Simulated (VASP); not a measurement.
Wanted: the native input for a VASP 6.6.1 run.

| Item | Value |
| --- | --- |
| Task | single point |
| Functional | PBEsol |
| Potentials or basis | VASP PAW PBE potentials, release 64 (In_d, Se) |
| Cutoff | 520 eV |
| k mesh | 6 × 6 × 6 |
| Occupations | gaussian, width 0.01 eV |
| Spin | no spin polarisation |
| Dipole correction | no |
| Further INCAR settings | ALGO = Normal; EDIFF = 1e-06; NBANDS = 27 |

The structure of InSe lies in POSCAR:

```
InSe
1.0
    1.9451776524      1.1230492902      8.2086496933
   -1.9451776524      1.1230492902      8.2086496933
    0.0000000000     -2.2460976079      8.2086496933
In Se
2 2
Direct
    0.0000000000      0.0000000000      0.0000000000
    0.1114000000      0.1114000000      0.1114000000
    0.6165000000      0.6165000000      0.6165000000
    0.8281000000      0.8281000000      0.8281000000
```

The input as run:

INCAR

```
SYSTEM = InSe
ALGO     = Normal         ! electronic algorithm
EDIFF    = 1E-6           ! SCF threshold, eV
ENCUT    = 520            ! plane-wave cutoff, eV
GGA      = PS             ! functional
ISIF     = 2              ! what is computed and relaxed
ISMEAR   = 0              ! smearing method
LASPH    = .TRUE.         ! aspherical terms in the spheres
LCHARG   = .TRUE.         ! write CHGCAR
LELF     = .TRUE.         ! ELF
LREAL    = .FALSE.        ! projectors in reciprocal space
LVHAR    = .TRUE.       
LWAVE    = .FALSE.        ! write WAVECAR
NBANDS   = 27             ! bands
NELM     = 100            ! most SCF steps
PREC     = Accurate       ! precision mode
SIGMA    = 0.01           ! smearing width, eV
```

KPOINTS

```
k-points
0
G
  6 6 6
  0 0 0
```

Potentials or basis: VASP PAW PBE potentials, release 64 (In_d, Se).

Command:

```sh
$ cat potpaw_PBE.64/In_d/POTCAR potpaw_PBE.64/Se/POTCAR > POTCAR
$ mpirun -np 1 vasp_std > vasp.out
```

It gave:

```json
{
 "Pressure": "5.5 GPa",
 "Largest force": "0.822 eV/Å",
 "Band gap on the k mesh": "0.56 eV"
}
```

Caveat: the cell stands under pressure; the PAW data sets were made with another functional, which shifts forces and pressure a little; spin-orbit coupling is left out, which moves the levels of the heavy elements.

It took 11 min on 1 thread of Intel(R) Xeon(R) Platinum 8259CL CPU @ 2.50GHz (Skylake/Cascade Lake), on a shared host, peak memory 0.56 GiB.
